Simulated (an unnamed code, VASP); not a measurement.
## Two plane-wave programs on N

```
N
1.0
     4.08406    0.00000    0.00000
     0.00000    4.08406    0.00000
     0.00000    0.00000   39.83774
N
8
Cartesian
  3.6975 3.6975 6.6299
  2.4286 1.6555 8.8848
  0.3866 0.3866 6.6299
  1.6555 2.4286 8.8848
  3.6975 3.6975 11.1341
  2.4286 1.6554 13.3890
  0.3866 0.3866 11.1341
  1.6554 2.4286 13.3890
```

Alike in both runs: functional LDA; k mesh 4 × 4 × 1; no spin polarisation.

The unnamed code relaxed the structure, and its values are those at the end. VASP's run is a single point on that final structure, the one shown.

|  | VASP | unnamed code |
| --- | --- | --- |
| version | VASP 6.6.1 | unnamed code |
| potentials or method | VASP PAW LDA potentials, release 64 (N), cutoff 520 eV | plane waves, PAW |
| occupations | methfessel-paxton of order 1, width 0.02 eV | cold, width 0.02 eV |
| valence electrons in the cell | 40 | 40 |

|  | VASP | unnamed code | unnamed code less VASP |
| --- | --- | --- | --- |
| rms of the force components (eV/Å) | 0.885 | 0.001 | -0.8841 |

LDA's correlation is that of Perdew and Zunger in VASP and of Perdew and Wang (1992) in the unnamed code. The unnamed code's warnings: slab cell height set.

Noted on VASP's run: the standard files for N, O and F lose accuracy on very short bonds.
